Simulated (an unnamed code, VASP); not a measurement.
# One calculation of Sc3Al11, two programs

```
CELL_PARAMETERS angstrom
4.10533 0.00000 0.00000
0.00000 4.10533 0.00000
0.00000 0.00000 27.31599
ATOMIC_POSITIONS crystal
Al 0.00000 0.50000 0.27456
Al 0.50000 0.00000 0.27456
Al 0.50000 0.50000 0.34971
Al 0.00000 0.50000 0.42485
Al 0.50000 0.00000 0.42485
Al 0.50000 0.50000 0.50000
Al 0.00000 0.50000 0.57515
Al 0.50000 0.00000 0.57515
Al 0.50000 0.50000 0.65029
Al 0.00000 0.50000 0.72544
Al 0.50000 0.00000 0.72544
Sc 0.00000 0.00000 0.34971
Sc 0.00000 0.00000 0.50000
Sc 0.00000 0.00000 0.65029
```

Alike in both runs: task single point; functional PBE; k mesh 9 × 9 × 1; occupations gaussian, width 0.1 eV; no spin polarisation.

|  | VASP | unnamed code |
| --- | --- | --- |
| version | VASP 6.6.1 | unnamed code |
| potentials or method | VASP PAW PBE potentials, release 64 (Al, Sc_sv) | scalar-relativistic, plane waves, PAW |
| plane-wave cutoff (eV) | 520 | 420 |
| valence electrons in the cell | 66 | 66 |

|  | VASP | unnamed code | unnamed code less VASP |
| --- | --- | --- | --- |
| gap on the k mesh at the Fermi level (eV) | none | none | - |
| rms of the force components (eV/Å) | 0.083 | 0.082 | -0.0008 |

A gap of «none» marks a metal or a gap that the smearing closes.

Time and hardware:

- unnamed code: 24 s of wall time on 1 thread of an Intel Xeon 6975P-C (Granite Rapids), started by `dft run input.yaml --threads 1 --pin off --max-ram 2560MiB --backend cpu --events-out ev --progress --plain --runs-dir out`.

Each time is that of a single run on a shared host, so it is rough. A run may also have computed things that aren't shown. The unnamed code was a development build.
